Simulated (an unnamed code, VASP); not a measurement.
**HgTe: VASP beside the unnamed code**

```
Hg Te
1.0
     0.00000    3.50184    2.73143
     3.50184    0.00000    2.73143
     3.50184    3.50184    0.00000
Hg Te
1 1
Direct
  0.00000 0.00000 0.00000
  0.75000 0.75000 0.75000
```

Alike in both runs: task single point; functional r2SCAN; k mesh 14 × 14 × 14; occupations gaussian, width 0.15 eV; no spin polarisation.

|  | VASP | unnamed code |
| --- | --- | --- |
| version | VASP 6.6.1 | unnamed code |
| potentials or method | VASP PAW PBE potentials, release 64 (Hg, Te) | scalar-relativistic, plane waves, PAW |
| plane-wave cutoff (eV) | 520 | 500 |
| valence electrons in the cell | 18 | 36 |

```tsv
	VASP	unnamed code	unnamed code less VASP
gap on the k mesh at the Fermi level (eV)	none	none	-
pressure (GPa)	1.6	1.5	-0.09
traceless stress, the component that is largest in VASP (GPa)	1.24	1.24	+0.004
```

VASP's potentials were made for PBE, not for r2SCAN. A gap of «none» marks a metal or a gap that the smearing closes. With one functional, cell and mesh, what is left measures potentials, basis and numerics. VASP's potentials hold 18 valence electrons a cell and the unnamed code's 36, so a difference there can come from the potentials and not from the codes.

Spin-orbit coupling is off throughout.

Time and hardware:

|  | VASP | unnamed code |
| --- | --- | --- |
| wall time | not given | 110 s |
| run on | 1 core | 1 thread |
| processor | Intel Xeon Platinum 8259CL (Skylake/Cascade Lake) | Intel Xeon at 2.5 GHz (Skylake/Cascade Lake) |
| launch command | `mpirun -np 1 vasp_std > vasp.out` | `dft run input.yaml --threads 1 --pin off --max-ram 2560MiB --backend cpu --events-out ev --progress --plain --runs-dir out` |

Each time is that of a single run on a shared host, so it is rough. A run may also have computed things that aren't shown. The unnamed code was a development build. These times show the scale of the cost.
